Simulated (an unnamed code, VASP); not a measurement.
## Two plane-wave programs on NaF

```xyz
2
Lattice="0.0000 2.5313 2.5313 2.5313 0.0000 2.5313 2.5313 2.5313 0.0000" Properties=species:S:1:pos:R:3 pbc="T T T"
Na    0.0000    0.0000    0.0000
F     1.2656    1.2656    1.2656
```

Alike in both runs: task single point; functional PBE-based screened hybrid with a share of 0.75 of exact exchange and HFSCREEN = 0.3; k mesh 4 × 4 × 4; no spin polarisation.

|  | VASP | unnamed code |
| --- | --- | --- |
| version | VASP 6.6.1 | unnamed code |
| potentials or method | VASP PAW PBE potentials, release 64 (Na_pv, F) | plane waves |
| plane-wave cutoff (eV) | 520 | 420 |
| occupations | gaussian, width 0.01 eV | fixed |
| valence electrons in the cell | 14 | 16 |

The unnamed code gave:

```
gap on the k mesh at the Fermi level (eV) : 11.13
pressure (GPa)                            : -1.4
```

**Question.** Which values does VASP return?

**Answer.** gap on the k mesh at the Fermi level (eV): 11.07; pressure (GPa): -1.0.

VASP's potentials were made for PBE, not for PBE-based screened hybrid. VASP's potentials hold 14 valence electrons a cell and the unnamed code's 16, so a difference there can come from the potentials and not from the codes. The unnamed code's warnings: stress exchange threshold loose, stress scf threshold loose.

The k mesh is coarse, so the values compare programs but aren't converged.

Time and hardware:

- unnamed code: 28 s of wall time on 4 threads (processor not recorded), started by `dft run input.yaml --threads 4 --pin off --max-ram 3686MiB --backend cpu --events-out ev --progress --plain --runs-dir out`.

Each time is that of a single run on a shared host, so it is rough. A run may also have computed things that aren't shown. The unnamed code was a development build. These times show the scale of the cost.
